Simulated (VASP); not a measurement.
# Au (P2_1/m) in VASP: single point with PBEsol

Aim: the single point of Au with PBEsol.

All numbers are computed with VASP 6.6.1; they aren't measurements. Logs are shortened: lines on timing, memory, paths and dates and some standing lists are left out, and cuts for length are marked.

## 1. The cell of the first run

Symmetry: P2_1/m, No. 11, monoclinic system. The conventional cell has a = 2.823 Å, b = 4.893 Å, c = 2.920 Å, α = 90.00°, β = 118.91°, γ = 90.00°. Within 3.7 Å of Au (site symmetry m) lie 12 Au at 2.81 to 3.16 Å.

## 2. Single point, PBEsol (atom 1 (Au) moved by (-0.150, -0.300) A along x and y)

INCAR

```
PREC = Accurate ; ENCUT = 520
EDIFF = 1E-7 ; ISMEAR = 0
SIGMA = 0.15 ; LREAL = F
LASPH = T ; NELM = 100
ALGO = Fast ; ISIF = 2
LWAVE = F ; LCHARG = F
GGA = PS ; NBANDS = 18
```

KPOINTS

```
regular mesh
0
Gamma
  20 20 10
```

POSCAR

```
Au
1.0
    1.4113099650     -2.5559330250      0.0000000000
    1.4113099650      2.5559330250      0.0000000000
    0.0000000000      0.0000000000      4.8931696100
Au
2
Direct
    0.6708728363      0.2228429287      0.2500000000
    0.3346720300      0.6653279700      0.7500000000
```

Potentials or basis: VASP PAW PBE potentials, release 64 (Au).

Command:

```bash
$ cat potpaw_PBE.64/Au/POTCAR > POTCAR
$ mpirun -np 1 vasp_std > vasp.out
```

OUTCAR:

```text
PREC = Accurate
   ENCUT = 520
   EDIFF = 1E-7
   ISMEAR = 0
   LREAL = F
   LASPH = T
   NELM = 100
   ISIF = 2
   GGA = PS

 ion  position               nearest neighbor table
   1  0.671  0.223  0.250-   2 2.81   2 2.81   2 2.96   2 2.96   2 3.16   2 3.16
   2  0.335  0.665  0.750-   1 2.81   1 2.81   1 2.96   1 2.96   1 3.16   1 3.16

  LATTYP: Found a base centered orthorhombic cell.
 ALAT       =     2.8226199300
 B/A-ratio  =     1.8110359088
 C/A-ratio  =     1.7335559627

  Lattice vectors:

 A1 = (   1.4113099650,  -2.5559330250,   0.0000000000)
 A2 = (   1.4113099650,   2.5559330250,   0.0000000000)
 A3 = (   0.0000000000,   0.0000000000,   4.8931696100)

Analysis of symmetry for initial positions (statically):
=====================================================================
 Subroutine PRICEL returns:
 Original cell was already a primitive cell.

 Routine SETGRP: Setting up the symmetry group for a
 base centered orthorhombic supercell.

 Subroutine GETGRP returns: Found  4 space group operations
 (whereof  1 operations were pure point group operations)
 out of a pool of  8 trial point group operations.

The static configuration has the point symmetry C_1 .
 The point group associated with its full space group is C_2h.

Analysis of symmetry for dynamics (positions and initial velocities):
=====================================================================
 Subroutine PRICEL returns:
 Original cell was already a primitive cell.

 Routine SETGRP: Setting up the symmetry group for a
 base centered orthorhombic supercell.

 Subroutine GETGRP returns: Found  4 space group operations
 (whereof  1 operations were pure point group operations)
 out of a pool of  8 trial point group operations.

The dynamic configuration has the point symmetry C_1 .
 The point group associated with its full space group is C_2h.

 Subroutine INISYM returns: Found  4 space group operations
 (whereof  1 operations are pure point group operations),
 and found     1 'primitive' translations

----------------------------------------------------------------------------------------

                                     Primitive cell

  volume of cell :      35.3014

  direct lattice vectors                    reciprocal lattice vectors
     1.411309965 -2.555933025  0.000000000     0.354280783 -0.195623279  0.000000000
     1.411309965  2.555933025  0.000000000     0.354280783  0.195623279  0.000000000
     0.000000000  0.000000000  4.893169610     0.000000000  0.000000000  0.204366511

  length of vectors
     2.919689957  2.919689957  4.893169610     0.404701545  0.404701545  0.204366511

  position of ions in fractional coordinates (direct lattice)
     0.670872836  0.222842929  0.250000000
     0.334672030  0.665327970  0.750000000

  ion indices of the primitive-cell ions
   primitive index   ion index
                 1           1
                 2           2

----------------------------------------------------------------------------------------

 KPOINTS: regular mesh

Automatic generation of k-mesh.
 Grid dimensions read from file:
 generate k-points for:   20   20   10

 Generating k-lattice:

  Cartesian coordinates                     Fractional coordinates (reciprocal lattice)
     0.017714039 -0.009781164  0.000000000     0.050000000  0.000000000  0.000000000
     0.017714039  0.009781164  0.000000000     0.000000000  0.050000000  0.000000000
     0.000000000  0.000000000  0.020436651     0.000000000  0.000000000  0.100000000

  Length of vectors
     0.020235077  0.020235077  0.020436651

  Shift w.r.t. Gamma in fractional coordinates (k-lattice)
     0.000000000  0.000000000  0.000000000

 Subroutine IBZKPT returns following result:
 ===========================================

 Found   1212 irreducible k-points:

 Following reciprocal coordinates:
            Coordinates               Weight
  0.000000  0.000000  0.000000      1.000000
  0.050000 -0.000000  0.000000      2.000000
 -0.000000  0.050000  0.000000      2.000000
  0.100000 -0.000000  0.000000      2.000000
 -0.000000  0.100000  0.000000      2.000000
  0.150000  0.000000  0.000000      2.000000
[... 16 lines left out ...]
  0.100000  0.050000  0.000000      2.000000
  0.050000  0.100000  0.000000      2.000000
 [... further k-points ...]
   k-points           NKPTS =   1212   k-points in BZ     NKDIM =   1212   number of bands    NBANDS=     18
   number of dos      NEDOS =    301   number of ions     NIONS =      2
   total plane-waves  NPLWV =  20736
   dimension x,y,z NGX =    24 NGY =   24 NGZ =   36
   dimension x,y,z NGXF=    48 NGYF=   48 NGZF=   72
   ions per type =               2
   NGX,Y,Z   is equivalent  to a cutoff of  13.67, 13.67, 12.23 a.u.
   NGXF,Y,Z  is equivalent  to a cutoff of  27.33, 27.33, 24.46 a.u.
 SYSTEM =  unknown system
   PREC   = accura    normal or accurate (medium, high low for compatibility)
   ISTART =      0    job   : 0-new  1-cont  2-samecut
   ICHARG =      2    charge: 1-file 2-atom 10-const
   ISPIN  =      1    spin polarized calculation?
   LNONCOLLINEAR =      F non collinear calculations
   LSORBIT =      F    spin-orbit coupling
   LASPH  =      T    aspherical Exc in radial PAW
   ENCUT  =  520.0 eV  38.22 Ry    6.18 a.u.   5.43  5.43  9.10*2*pi/ulx,y,z
   NELM   =    100;   NELMIN=  2; NELMDL= -5     # of ELM steps
   EDIFF  = 0.1E-06   stopping-criterion for ELM
   LREAL  =      F    real-space projection
   EDIFFG = 0.1E-05   stopping-criterion for IOM
   NSW    =      0    number of steps for IOM
   IBRION =     -1    ionic relax: 0-MD 1-quasi-New 2-CG
   NFREE  =      0    steps in history (QN), initial steepest desc. (CG)
   ISIF   =      2    stress and relaxation
   ISYM   =      2    0-nonsym 1-usesym 2-fastsym
   POTIM  = 0.5000    time-step for ionic-motion
   TEBEG  =    0.0;   TEEND  =   0.0 temperature during run
   PSTRESS=    0.0 pullay stress
   NELECT =      22.0000    total number of electrons
   NUPDOWN=      -1.0000    fix difference up-down
   EMIN   =  10.00;   EMAX   =-10.00  energy-range for DOS
   EFERMI =   0.00;   METHOD = LEGACY
   ISMEAR =     0;   SIGMA  =   0.15  broadening in eV -4-tet -1-fermi 0-gaus
   EFERMI_NEDOS =   21; number of points for ismear=-14 and -15
   IALGO  =     68    algorithm
   IMIX   =      4    mixing-type and parameters
     AMIX     =   0.40;   BMIX     =  1.00
     AMIX_MAG =   1.60;   BMIX_MAG =  1.00
  volume/ion in A,a.u.               =      17.65       119.11
  Fermi-wavevector in a.u.,A,eV,Ry     =   1.398358  2.642513 26.604898  1.955405
  Thomas-Fermi vector in A             =   2.521524
   LORBIT       =      0    0 simple, 1 ext, 2 COOP (PROOUT), +10 PAW based schemes
   GGA     = PS    functional components
   LHFCALC =     F    Hartree Fock is set to
   AEXX    =    0.0000 exact exchange contribution
   IVDW    =     0    specifies the selected vdW correction
   LEPSILON=     F    determine dielectric tensor
   LRPA    =     F    only Hartree local field effects (RPA)
 non-spin polarized calculation
 RMM-DIIS sequential band-by-band and
 Gauss-broadening in eV      SIGMA  =   0.15
  energy-cutoff  :      520.00
  volume of cell :       35.30
 maximum number of plane-waves:       968
 NGX is ok and might be reduce to    24

 number of electron      21.9999997 magnetization

 Free energy of the ion-electron system (eV)
  ---------------------------------------------------
  ext. energy  EPLUGINS =         0.00000000
  ---------------------------------------------------
  free energy    TOTEN  =        -7.78397724 eV

  energy without entropy =       -7.77750409  energy(sigma->0) =       -7.78074067

 E-fermi :   8.6693     XC(G=0): -12.6692

 val. band max:        8.6662547967   @ k =   0.1000   0.5000  -0.1000
 cond. band min:       8.6716931572   @ k =   0.0500  -0.4000  -0.4000
 fundamental gap:      0.0054383605
 Fermi energy:         8.6692830490

 k-point     1 :       0.0000    0.0000    0.0000
  band No.  band energies     occupation
      1      -0.8579      2.00000
      2       1.5592      2.00000
      3       3.6940      2.00000
      4       4.1538      2.00000
      5       4.2949      2.00000
      6       4.5291      2.00000
[... 10 lines left out ...]
     17      26.7796      0.00000
     18      27.9059      0.00000

 k-point     2 :       0.0500   -0.0000    0.0000
  band No.  band energies     occupation
      1      -0.7773      2.00000
      2       1.6303      2.00000
      3       3.7091      2.00000
      4       4.1902      2.00000
      5       4.3208      2.00000
      6       4.5231      2.00000
[... 10 lines left out ...]
     17      26.1355      0.00000
     18      27.6140      0.00000

 k-point     3 :      -0.0000    0.0500    0.0000
  band No.  band energies     occupation
      1      -0.7767      2.00000
      2       1.6320      2.00000
      3       3.7016      2.00000
      4       4.1813      2.00000
      5       4.3424      2.00000
      6       4.5235      2.00000
[... 10 lines left out ...]
     17      26.3218      0.00000
     18      27.2893      0.00000

 k-point     4 :       0.1000   -0.0000    0.0000
  band No.  band energies     occupation
      1      -0.5396      2.00000
      2       1.8352      2.00000
      3       3.7364      2.00000
      4       4.2452      2.00000
      5       4.3894      2.00000
      6       4.5667      2.00000
[... 10 lines left out ...]
     17      24.9166      0.00000
     18      27.2569      0.00000

 k-point     5 :      -0.0000    0.1000    0.0000
  band No.  band energies     occupation
      1      -0.5366      2.00000
      2       1.8425      2.00000
      3       3.7060      2.00000
      4       4.2141      2.00000
      5       4.4788      2.00000
      6       4.5702      2.00000
[... 10 lines left out ...]
     17      25.4755      0.00000
     18      26.5939      0.00000

 k-point     6 :       0.1500    0.0000    0.0000
  band No.  band energies     occupation
      1      -0.1580      2.00000
      2       2.1433      2.00000
      3       3.7296      2.00000
      4       4.2073      2.00000
      5       4.5153      2.00000
      6       4.5202      2.00000
[... 10 lines left out ...]
     17      25.1829      0.00000
     18      26.4489      0.00000

 k-point     7 :       0.0000    0.1500    0.0000
  band No.  band energies     occupation
      1      -0.1495      2.00000
      2       2.1623      2.00000
      3       3.6674      2.00000
      4       4.1747      2.00000
      5       4.5672      2.00000
      6       4.6810      2.00000
[... 10 lines left out ...]
     17      25.3077      0.00000
     18      25.9011      0.00000

 k-point     8 :       0.2000   -0.0000    0.0000
  band No.  band energies     occupation
      1       0.3406      2.00000
      2       2.4771      2.00000
      3       3.6995      2.00000
      4       4.0917      2.00000
      5       4.1066      2.00000
      6       4.7383      2.00000
[... 10 lines left out ...]
     17      25.1128      0.00000
     18      25.9403      0.00000
[... 229 lines left out ...]
     17      19.5226      0.00000
     18      23.7267      0.00000

 k-point    20 :       0.5000    0.0000    0.0000
  band No.  band energies     occupation
      1       2.1942      2.00000
      2       2.2468      2.00000
      3       2.6213      2.00000
      4       4.1413      2.00000
      5       4.5111      2.00000
      6       4.7564      2.00000
[... 10 lines left out ...]
     17      20.1925      0.00000
     18      23.8903      0.00000

 k-point    21 :       0.0000    0.5000    0.0000
  band No.  band energies     occupation
      1       2.1872      2.00000
      2       2.4971      2.00000
      3       2.9264      2.00000
      4       3.8003      2.00000
      5       4.4499      2.00000
      6       4.4846      2.00000
[... 10 lines left out ...]
     17      18.8641      0.00000
     18      23.6056      0.00000

 k-point    22 :       0.0500    0.0500    0.0000
  band No.  band energies     occupation
      1      -0.6085      2.00000
      2       1.7865      2.00000
      3       3.7326      2.00000
      4       4.2928      2.00000
      5       4.3995      2.00000
      6       4.5153      2.00000
[... 10 lines left out ...]
     17      25.1551      0.00000
     18      26.9831      0.00000

 k-point    23 :       0.1000    0.0500    0.0000
  band No.  band energies     occupation
      1      -0.2903      2.00000
      2       2.0567      2.00000
      3       3.7588      2.00000
      4       4.3306      2.00000
      5       4.4926      2.00000
      6       4.6033      2.00000
[... 10 lines left out ...]
     17      25.1930      0.00000
     18      26.5853      0.00000

 k-point    24 :       0.0500    0.1000    0.0000
  band No.  band energies     occupation
      1      -0.2875      2.00000
      2       2.0637      2.00000
      3       3.7328      2.00000
      4       4.2877      2.00000
      5       4.5442      2.00000
      6       4.6702      2.00000
[... 10 lines left out ...]
     17      25.3121      0.00000
     18      26.3758      0.00000

 [... further k-points ...]

------------------------ aborting loop because EDIFF is reached ----------------------------------------

  FORCE on cell =-STRESS in cart. coord.  units (eV):
  Direction    XX          YY          ZZ          XY          YZ          ZX
  --------------------------------------------------------------------------------------
  -------------------------------------------------------------------------------------
  Total       -0.7691017     -1.4199077     -0.7248551      0.0780783      0.0000000      0.0000000
  in kB      -34.9061717    -64.4434146    -32.8980115      3.5436352      0.0000000      0.0000000
  external PRESSURE =     -44.0825326 kB  Pullay stress =       0.0000000 kB

 VOLUME and BASIS-vectors are now :
 -----------------------------------------------------------------------------
  energy-cutoff  :      520.00
  volume of cell :       35.30
      direct lattice vectors                 reciprocal lattice vectors
     1.411309965 -2.555933025  0.000000000     0.354280783 -0.195623279  0.000000000
     1.411309965  2.555933025  0.000000000     0.354280783  0.195623279  0.000000000
     0.000000000  0.000000000  4.893169610     0.000000000  0.000000000  0.204366511

 POSITION                                       TOTAL-FORCE (eV/Angst)
 -----------------------------------------------------------------------------------
      1.26131     -1.14513      1.22329         0.162133      0.064914      0.000000
      1.41131      0.84513      3.66988        -0.162133     -0.064914      0.000000
 -----------------------------------------------------------------------------------
    total drift:                                0.000000      0.000007      0.000000

  FREE ENERGIE OF THE ION-ELECTRON SYSTEM (eV)
  ---------------------------------------------------
  free  energy   TOTEN  =        -7.7839772433 eV

  energy  without entropy=       -7.7775040906  energy(sigma->0) =       -7.78074067
```

Wall time 3.4 min (1 thread of Intel Xeon 6975P-C (Granite Rapids), shared host); peak memory 0.67 GiB.

Results:

```yaml
Free_energy: -7.7840 eV
Pressure: -4.4 GPa
Largest_force: 0.175 eV/Å
Band_gap_on_the_k_mesh: zero (bands 11 and 12 overlap by 6.19 eV)
```

Forces in eV/Å, atoms in the order of the input:
```
Au   0.162  0.065  0.000
Au  -0.162 -0.065  0.000
```

Levels at points of the mesh, in eV from the Fermi level:
```
           k point  band 9  band 10  band 11  band 12  band 13  band 14
(0.00, 0.00, 0.00)   -2.86    -2.72    -1.74    -1.06     2.51    14.75
(0.50, 0.00, 0.00)   -1.76    -1.61     0.53     1.73     5.70     7.24
(0.00, 0.50, 0.00)   -1.83    -1.55     1.02     1.32     6.38     6.58
(0.50, 0.50, 0.00)   -1.78    -1.73    -0.28     1.58     4.81     5.51
(0.00, 0.00, 0.50)   -2.62    -2.62    -2.52    -2.52    10.17    10.17
(0.50, 0.00, 0.50)   -1.68    -1.68     0.63     0.63     4.05     4.05
(0.00, 0.50, 0.50)   -1.65    -1.65     0.21     0.21     4.29     4.29
(0.50, 0.50, 0.50)   -1.73    -1.73     0.89     0.89     3.04     3.04
```

Caveat: the cell differs from its parent crystal (atom 1 (Au) moved by (-0.150, -0.300) A along x and y); the cell stands under tension; the PAW data sets were made with another functional, which shifts forces and pressure a little; spin-orbit coupling is left out, which moves the levels of the heavy elements.
